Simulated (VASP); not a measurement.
# GaAs in VASP: notebook

Runs on GaAs. Level: PBE. Tasks: single point.

Program: VASP 6.6.1. These are calculated values, not measurements. Logs are shortened: lines on timing, memory, paths and dates and some standing lists are left out, and cuts for length are marked.

## 1. The cell of the first run

The structure is orthorhombic, space group Imm2 (No. 44). The conventional cell has a = 3.926 Å, b = 4.087 Å, c = 5.666 Å, α = 90.00°, β = 90.00°, γ = 90.00°. Ga (site symmetry mm2) has 4 As at 2.44 to 2.47 Å within 3.2 Å. As (site symmetry mm2) has 4 Ga at 2.44 to 2.47 Å within 3.2 Å.

## 2. Single point, PBE (shear xy strain +4.0%)

Contents of INCAR:

```
SYSTEM = GaAs
PREC = Accurate ; ENCUT = 600
EDIFF = 1E-6 ; ISMEAR = -1
SIGMA = 0.02 ; LREAL = .FALSE.
LASPH = .TRUE. ; NELM = 120
ALGO = Normal ; ISIF = 2
LWAVE = .FALSE. ; LCHARG = .TRUE.
GGA = PE ; LELF = .TRUE.
LVHAR = .TRUE. ; NBANDS = 21
GGA_COMPAT = .FALSE.
```

Contents of KPOINTS:

```
Automatic mesh
0
G
  8 8 8
  0 0 0
```

Contents of POSCAR:

```
GaAs
1.0
    0.0566617019      2.8330850941      2.8330850941
    2.8330850941      0.0566617019      2.8330850941
    2.8897467960      2.8897467960      0.0000000000
Ga As
1 1
Direct
    0.0026018225      0.0026018225     -0.0026018225
    0.2473981775      0.2473981775      0.2526018225
```

Potentials or basis: VASP PAW PBE potentials, release 64 (Ga_d, As_d).

The run is started by

```
cat potpaw_PBE.64/Ga_d/POTCAR potpaw_PBE.64/As_d/POTCAR > POTCAR
mpirun -np 1 vasp_std > vasp.out
```

OUTCAR:

```text
SYSTEM = GaAs
   PREC = Accurate
   ENCUT = 600
   EDIFF = 1E-6
   ISMEAR = -1
   LREAL = .FALSE.
   LASPH = .TRUE.
   NELM = 120
   ISIF = 2
   GGA = PE

 ion  position               nearest neighbor table
   1  0.003  0.003  0.997-   2 2.44   2 2.44   2 2.47   2 2.47
   2  0.247  0.247  0.253-   1 2.44   1 2.44   1 2.47   1 2.47

  LATTYP: Found a body centered orthorhombic cell.
 ALAT       =     3.9264556161
 B/A-ratio  =     1.0408163265
 C/A-ratio  =     1.4430750637

  Lattice vectors:

 A1 = (   2.8330850941,   0.0566617019,  -2.8330850941)
 A2 = (  -2.8330850941,  -0.0566617019,  -2.8330850941)
 A3 = (   0.0566617019,   2.8330850941,   2.8330850941)

Analysis of symmetry for initial positions (statically):
=====================================================================
 Subroutine PRICEL returns:
 Original cell was already a primitive cell.

 Routine SETGRP: Setting up the symmetry group for a
 body centered orthorhombic supercell.

 Subroutine GETGRP returns: Found  4 space group operations
 (whereof  4 operations were pure point group operations)
 out of a pool of  8 trial point group operations.

The static configuration has the point symmetry C_2v.

Analysis of symmetry for dynamics (positions and initial velocities):
=====================================================================
 Subroutine PRICEL returns:
 Original cell was already a primitive cell.

 Routine SETGRP: Setting up the symmetry group for a
 body centered orthorhombic supercell.

 Subroutine GETGRP returns: Found  4 space group operations
 (whereof  4 operations were pure point group operations)
 out of a pool of  8 trial point group operations.

The dynamic configuration has the point symmetry C_2v.

 Subroutine INISYM returns: Found  4 space group operations
 (whereof  4 operations are pure point group operations),
 and found     1 'primitive' translations

----------------------------------------------------------------------------------------

                                     Primitive cell

  volume of cell :      45.4606

  direct lattice vectors                    reciprocal lattice vectors
     0.056661702  2.833085094  2.833085094    -0.180087807  0.180087807  0.176486051
     2.833085094  0.056661702  2.833085094     0.180087807 -0.180087807  0.176486051
     2.889746796  2.889746796  0.000000000     0.173025540  0.173025540 -0.176486051

  length of vectors
     4.006988002  4.006988002  4.086719111     0.309855713  0.309855713  0.301700184

  position of ions in fractional coordinates (direct lattice)
     0.002601822  0.002601822  0.997398178
     0.247398178  0.247398178  0.252601822

  ion indices of the primitive-cell ions
   primitive index   ion index
                 1           1
                 2           2

----------------------------------------------------------------------------------------

 KPOINTS: Automatic mesh

Automatic generation of k-mesh.
 Grid dimensions read from file:
 generate k-points for:    8    8    8

 Generating k-lattice:

  Cartesian coordinates                     Fractional coordinates (reciprocal lattice)
    -0.022510976  0.022510976  0.022060756     0.125000000  0.000000000  0.000000000
     0.022510976 -0.022510976  0.022060756     0.000000000  0.125000000  0.000000000
     0.021628193  0.021628193 -0.022060756     0.000000000  0.000000000  0.125000000

  Length of vectors
     0.038731964  0.038731964  0.037712523

  Shift w.r.t. Gamma in fractional coordinates (k-lattice)
     0.000000000  0.000000000  0.000000000

 Subroutine IBZKPT returns following result:
 ===========================================

 Found     95 irreducible k-points:

 Following reciprocal coordinates:
            Coordinates               Weight
  0.000000  0.000000  0.000000      1.000000
  0.125000  0.000000  0.000000      4.000000
  0.250000  0.000000  0.000000      4.000000
  0.375000  0.000000  0.000000      4.000000
  0.500000  0.000000  0.000000      2.000000
  0.125000  0.125000  0.000000      2.000000
[... 16 lines left out ...]
  0.125000 -0.000000  0.125000      4.000000
  0.250000  0.000000  0.125000      8.000000
 [... further k-points ...]
   k-points           NKPTS =     95   k-points in BZ     NKDIM =     95   number of bands    NBANDS=     21
   number of dos      NEDOS =    301   number of ions     NIONS =      2
   total plane-waves  NPLWV =  36864
   dimension x,y,z NGX =    32 NGY =   32 NGZ =   36
   dimension x,y,z NGXF=    64 NGYF=   64 NGZF=   72
   ions per type =               1   1
   NGX,Y,Z   is equivalent  to a cutoff of  13.28, 13.28, 14.64 a.u.
   NGXF,Y,Z  is equivalent  to a cutoff of  26.55, 26.55, 29.29 a.u.
 SYSTEM =  GaAs
   PREC   = accura    normal or accurate (medium, high low for compatibility)
   ISTART =      0    job   : 0-new  1-cont  2-samecut
   ICHARG =      2    charge: 1-file 2-atom 10-const
   ISPIN  =      1    spin polarized calculation?
   LNONCOLLINEAR =      F non collinear calculations
   LSORBIT =      F    spin-orbit coupling
   LASPH  =      T    aspherical Exc in radial PAW
   ENCUT  =  600.0 eV  44.10 Ry    6.64 a.u.   8.00  8.00  8.16*2*pi/ulx,y,z
   NELM   =    120;   NELMIN=  2; NELMDL= -5     # of ELM steps
   EDIFF  = 0.1E-05   stopping-criterion for ELM
   LREAL  =      F    real-space projection
   EDIFFG = 0.1E-04   stopping-criterion for IOM
   NSW    =      0    number of steps for IOM
   IBRION =     -1    ionic relax: 0-MD 1-quasi-New 2-CG
   NFREE  =      0    steps in history (QN), initial steepest desc. (CG)
   ISIF   =      2    stress and relaxation
   ISYM   =      2    0-nonsym 1-usesym 2-fastsym
   POTIM  = 0.5000    time-step for ionic-motion
   TEBEG  =    0.0;   TEEND  =   0.0 temperature during run
   PSTRESS=    0.0 pullay stress
   NELECT =      28.0000    total number of electrons
   NUPDOWN=      -1.0000    fix difference up-down
   EMIN   =  10.00;   EMAX   =-10.00  energy-range for DOS
   EFERMI =   0.00;   METHOD = LEGACY
   ISMEAR =    -1;   SIGMA  =   0.02  broadening in eV -4-tet -1-fermi 0-gaus
   EFERMI_NEDOS =   21; number of points for ismear=-14 and -15
   IALGO  =     38    algorithm
   IMIX   =      4    mixing-type and parameters
     AMIX     =   0.40;   BMIX     =  1.00
     AMIX_MAG =   1.60;   BMIX_MAG =  1.00
  volume/ion in A,a.u.               =      22.73       153.39
  Fermi-wavevector in a.u.,A,eV,Ry     =   1.392887  2.632174 26.397119  1.940134
  Thomas-Fermi vector in A             =   2.516586
   LORBIT       =      0    0 simple, 1 ext, 2 COOP (PROOUT), +10 PAW based schemes
   GGA     = PE    functional components
   LHFCALC =     F    Hartree Fock is set to
   AEXX    =    0.0000 exact exchange contribution
   IVDW    =     0    specifies the selected vdW correction
   LEPSILON=     F    determine dielectric tensor
   LRPA    =     F    only Hartree local field effects (RPA)
 non-spin polarized calculation
  energy-cutoff  :      600.00
  volume of cell :       45.46
 maximum number of plane-waves:      1530
   NGX = 15   NGY = 15   NGZ = 17

 number of electron      27.9999997 magnetization

 Free energy of the ion-electron system (eV)
  ---------------------------------------------------
  ext. energy  EPLUGINS =         0.00000000
  ---------------------------------------------------
  free energy    TOTEN  =        -8.25417410 eV

  energy without entropy =       -8.25417322  energy(sigma->0) =       -8.25417366

 E-fermi :   3.3810     XC(G=0):  -9.8878

 val. band max:        3.2350712467   @ k =   0.0000   0.0000   0.0000
 cond. band min:       3.5268528378   @ k =   0.0000   0.0000   0.0000
 fundamental gap:      0.2917815911
 Fermi energy:         3.3809635649

 k-point     1 :       0.0000    0.0000    0.0000
  band No.  band energies     occupation
      1     -32.0434      2.00000
      2     -32.0419      2.00000
      3     -32.0375      2.00000
      4     -32.0300      2.00000
      5     -32.0287      2.00000
      6     -11.7119      2.00000
[... 13 lines left out ...]
     20      13.2559      0.00000
     21      13.2783      0.00000

 k-point     2 :       0.1250    0.0000    0.0000
  band No.  band energies     occupation
      1     -32.0433      2.00000
      2     -32.0418      2.00000
      3     -32.0374      2.00000
      4     -32.0299      2.00000
      5     -32.0286      2.00000
      6     -11.7262      2.00000
[... 13 lines left out ...]
     20      12.2727      0.00000
     21      12.4173      0.00000

 k-point     3 :       0.2500    0.0000    0.0000
  band No.  band energies     occupation
      1     -32.0429      2.00000
      2     -32.0417      2.00000
      3     -32.0373      2.00000
      4     -32.0299      2.00000
      5     -32.0282      2.00000
      6     -11.7572      2.00000
[... 13 lines left out ...]
     20      11.9705      0.00000
     21      12.2890      0.00000

 k-point     4 :       0.3750    0.0000    0.0000
  band No.  band energies     occupation
      1     -32.0426      2.00000
      2     -32.0416      2.00000
      3     -32.0373      2.00000
      4     -32.0299      2.00000
      5     -32.0279      2.00000
      6     -11.7849      2.00000
[... 13 lines left out ...]
     20      13.0637      0.00000
     21      13.6316      0.00000

 k-point     5 :       0.5000    0.0000    0.0000
  band No.  band energies     occupation
      1     -32.0425      2.00000
      2     -32.0416      2.00000
      3     -32.0372      2.00000
      4     -32.0299      2.00000
      5     -32.0277      2.00000
      6     -11.7957      2.00000
[... 13 lines left out ...]
     20      14.7549      0.00000
     21      15.1289      0.00000

 k-point     6 :       0.1250    0.1250    0.0000
  band No.  band energies     occupation
      1     -32.0431      2.00000
      2     -32.0420      2.00000
      3     -32.0372      2.00000
      4     -32.0298      2.00000
      5     -32.0288      2.00000
      6     -11.7326      2.00000
[... 13 lines left out ...]
     20      11.9919      0.00000
     21      13.5333      0.00000

 k-point     7 :       0.2500    0.1250    0.0000
  band No.  band energies     occupation
      1     -32.0428      2.00000
      2     -32.0421      2.00000
      3     -32.0370      2.00000
      4     -32.0297      2.00000
      5     -32.0287      2.00000
      6     -11.7562      2.00000
[... 13 lines left out ...]
     20      13.2046      0.00000
     21      13.2463      0.00000
[... 291 lines left out ...]
      1     -32.0423      2.00000
      2     -32.0418      2.00000
      3     -32.0363      2.00000
      4     -32.0294      2.00000
      5     -32.0286      2.00000
      6     -11.8116      2.00000
[... 13 lines left out ...]
     20      13.5052      0.00000
     21      17.2920      0.00000

 k-point    21 :       0.5000    0.5000    0.0000
  band No.  band energies     occupation
      1     -32.0427      2.00000
      2     -32.0415      2.00000
      3     -32.0358      2.00000
      4     -32.0292      2.00000
      5     -32.0291      2.00000
      6     -11.8212      2.00000
[... 13 lines left out ...]
     20      16.3453      0.00000
     21      16.4954      0.00000

 k-point    22 :      -0.0000   -0.0000    0.1250
  band No.  band energies     occupation
      1     -32.0433      2.00000
      2     -32.0418      2.00000
      3     -32.0374      2.00000
      4     -32.0299      2.00000
      5     -32.0287      2.00000
      6     -11.7239      2.00000
[... 13 lines left out ...]
     20      12.3757      0.00000
     21      12.5261      0.00000

 k-point    23 :       0.1250   -0.0000    0.1250
  band No.  band energies     occupation
      1     -32.0433      2.00000
      2     -32.0417      2.00000
      3     -32.0374      2.00000
      4     -32.0300      2.00000
      5     -32.0286      2.00000
      6     -11.7325      2.00000
[... 13 lines left out ...]
     20      11.9810      0.00000
     21      13.5120      0.00000

 k-point    24 :       0.2500    0.0000    0.1250
  band No.  band energies     occupation
      1     -32.0431      2.00000
      2     -32.0415      2.00000
      3     -32.0374      2.00000
      4     -32.0300      2.00000
      5     -32.0282      2.00000
      6     -11.7577      2.00000
[... 13 lines left out ...]
     20      13.1329      0.00000
     21      13.3286      0.00000

 [... further k-points ...]
[... 5 lines left out ...]
  --------------------------------------------------------------------------------------
  -------------------------------------------------------------------------------------
  Total        0.7931798      0.7931798      0.7670690     -0.6438403      0.0000000      0.0000000
  in kB       27.9542053     27.9542053     27.0339756    -22.6910015      0.0000000      0.0000000
  external PRESSURE =      27.6474620 kB  Pullay stress =       0.0000000 kB

 VOLUME and BASIS-vectors are now :
 -----------------------------------------------------------------------------
  energy-cutoff  :      600.00
  volume of cell :       45.46
      direct lattice vectors                 reciprocal lattice vectors
     0.056661702  2.833085094  2.833085094    -0.180087807  0.180087807  0.176486051
     2.833085094  0.056661702  2.833085094     0.180087807 -0.180087807  0.176486051
     2.889746796  2.889746796  0.000000000     0.173025540  0.173025540 -0.176486051

 POSITION                                       TOTAL-FORCE (eV/Angst)
 -----------------------------------------------------------------------------------
      2.88975      2.88975      0.01474         0.000000      0.000000      0.028622
      1.44487      1.44487      1.40180        -0.000000     -0.000000     -0.028622
 -----------------------------------------------------------------------------------
    total drift:                               -0.000015     -0.000015     -0.000618

  FREE ENERGIE OF THE ION-ELECTRON SYSTEM (eV)
  ---------------------------------------------------
  free  energy   TOTEN  =        -8.2541740965 eV

  energy  without entropy=       -8.2541732166  energy(sigma->0) =       -8.25417366
```

Run time: 39 s. Hardware: 1 thread of Intel Xeon 6975P-C (Granite Rapids), shared host; peak memory 0.26 GiB.

What came out:

```yaml
Free_energy: -8.2542 eV
Pressure: 2.8 GPa
Largest_force: 0.029 eV/Å
Band_gap_on_the_k_mesh: 0.29 eV, direct
```

Forces on the atoms (eV/Å):
```
Ga   0.000  0.000  0.029
As   0.000  0.000 -0.029
```

Caveat: the cell differs from its parent crystal (shear xy strain +4.0%). A k mesh can miss the band edges.

## 3. Single point, PBE (uniaxial z strain -2.5%)

Contents of INCAR:

```
ALGO     = Normal         # electronic algorithm
EDIFF    = 1E-6           # SCF threshold, eV
ENCUT    = 500            # plane-wave cutoff, eV
GGA      = PE             # functional
GGA_COMPAT= False        
ISIF     = 2              # what is computed and relaxed
ISMEAR   = 0              # smearing method
LASPH    = True           # aspherical terms in the spheres
LCHARG   = True           # write CHGCAR
LELF     = True           # ELF
LREAL    = False          # projectors in reciprocal space
LVHAR    = True         
LWAVE    = False          # write WAVECAR
NBANDS   = 16             # bands
NELM     = 120            # most SCF steps
PREC     = Accurate       # precision mode
SIGMA    = 0.01           # smearing width, eV
```

Contents of KPOINTS:

```
k-points
0
Gamma
  4 4 4
```

Contents of POSCAR:

```
GaAs
1.0
    0.0000000000      2.8330850941      2.7622579668
    2.8330850941      0.0000000000      2.7622579668
    2.8330850941      2.8330850941      0.0000000000
Ga As
1 1
Direct
    0.0000000000      0.0000000000      0.0000000000
    0.2500000000      0.2500000000      0.2500000000
```

Potentials or basis: VASP PAW PBE potentials, release 64 (Ga_d, As).

The run is started by

```
cat potpaw_PBE.64/Ga_d/POTCAR potpaw_PBE.64/As/POTCAR > POTCAR
mpirun -np 1 vasp_std > vasp.out
```

It took 7.1 s on 1 thread of AMD EPYC 9R45 (Zen 5), shared host; peak memory 0.13 GiB.

The run converged. Its results:

```
Free energy            : -8.0461 eV
Pressure               : 5.2 GPa
Band gap on the k mesh : 0.55 eV, direct
```

Stress tensor (GPa, compression positive):
```
4.72 0.00 0.00
0.00 4.72 0.00
0.00 0.00 6.18
```

Levels at points of the mesh, in eV from the valence-band top:
| k point | band 5 | band 6 | band 7 | band 8 | band 9 | band 10 | band 11 | band 12 | band 13 | band 14 |
| --- | --- | --- | --- | --- | --- | --- | --- | --- | --- | --- |
| (0.00, 0.00, 0.00) | -14.91 | -12.96 | -0.14 | -0.14 | 0.00 | 0.55 | 3.56 | 3.63 | 3.63 | 7.54 |
| (0.50, 0.00, 0.00) | -14.90 | -11.13 | -6.86 | -1.38 | -1.17 | 0.93 | 4.43 | 4.62 | 7.67 | 10.44 |
| (0.50, 0.50, 0.00) | -14.89 | -10.29 | -6.92 | -2.97 | -2.97 | 1.20 | 1.37 | 10.20 | 10.20 | 11.19 |
| (0.50, 0.00, 0.50) | -14.90 | -10.39 | -7.08 | -2.80 | -2.79 | 1.36 | 1.61 | 10.09 | 10.24 | 10.98 |

Caveat: the k points lie up to 0.48 Å⁻¹ apart; the cell differs from its parent crystal (uniaxial z strain -2.5%).

## 4. Single point, PBE (uniaxial x strain -2.5%)

Contents of INCAR:

```
ALGO = Normal ; EDIFF = 1E-6
ENCUT = 600 ; GGA = PE
GGA_COMPAT = F ; ISIF = 2
ISMEAR = -1 ; LASPH = T
LCHARG = F ; LREAL = F
LWAVE = F ; NBANDS = 21
NELM = 120 ; PREC = Accurate
SIGMA = 0.02
```

Contents of KPOINTS:

```
k-points
0
Gamma
  8 8 8
```

Contents of POSCAR:

```
GaAs
1.0
    0.0000000000      2.8330850941      2.8330850941
    2.7622579668      0.0000000000      2.8330850941
    2.7622579668      2.8330850941      0.0000000000
Ga As
1 1
Direct
    0.0000000000      0.0000000000      0.0000000000
    0.2500000000      0.2500000000      0.2500000000
```

Potentials or basis: VASP PAW PBE potentials, release 64 (Ga_d, As_d).

The run is started by

```
cat potpaw_PBE.64/Ga_d/POTCAR potpaw_PBE.64/As_d/POTCAR > POTCAR
mpirun -np 1 vasp_std > vasp.out
```

It took 21 s on 1 thread of Intel Xeon 6975P-C (Granite Rapids), shared host; peak memory 0.21 GiB.

The run converged. Its results:

* Free energy: -8.2364 eV
* Pressure: 4.7 GPa
* Band gap on the k mesh: 0.56 eV, direct

Stress tensor (GPa, compression positive):
```
5.61 0.00 0.00
0.00 4.19 0.00
0.00 0.00 4.19
```

Levels at points of the mesh, in eV from the valence-band top:
```
           k point  band 10  band 11  band 12  band 13  band 14  band 15  band 16  band 17  band 18  band 19
(0.00, 0.00, 0.00)   -14.84   -12.95    -0.14    -0.14     0.00     0.56     3.61     3.68     3.68     7.56
(0.50, 0.00, 0.00)   -14.84   -11.13    -6.83    -1.36    -1.16     0.95     4.47     4.66     7.69    10.43
(0.50, 0.50, 0.00)   -14.83   -10.40    -7.04    -2.78    -2.77     1.40     1.64    10.12    10.28    10.98
(0.00, 0.50, 0.50)   -14.83   -10.31    -6.89    -2.95    -2.95     1.24     1.40    10.24    10.24    11.18
```

Caveat: the cell differs from its parent crystal (uniaxial x strain -2.5%). A k mesh can miss the band edges.

## 5. The runs side by side

```csv
potentials or basis,cell,k mesh,cutoff (eV),smearing,second run,gap on the mesh (eV),pressure (GPa)
"VASP PAW PBE potentials, release 64 (Ga_d, As_d)","a = 4.007, b = 4.007, c = 4.087 Å, angles 59.3, 59.3, 58.7°, 2 atoms",8 × 8 × 8,600,fermi-dirac 0.02 eV,valence_matched,0.29,2.8
"VASP PAW PBE potentials, release 64 (Ga_d, As)","a = 3.957, b = 3.957, c = 4.007 Å, angles 59.6, 59.6, 60.8°, 2 atoms",4 × 4 × 4,500,gaussian 0.01 eV,-,0.55,5.2
"VASP PAW PBE potentials, release 64 (Ga_d, As_d)","a = 4.007, b = 3.957, c = 3.957 Å, angles 60.8, 59.6, 59.6°, 2 atoms",8 × 8 × 8,600,fermi-dirac 0.02 eV,valence_matched,0.56,4.7
```

Alike in all rows: task single point; level PBE; no spin polarisation.

Caveats: some runs use coarse meshes.

Absolute energies hang on the potentials; compare differences alone.
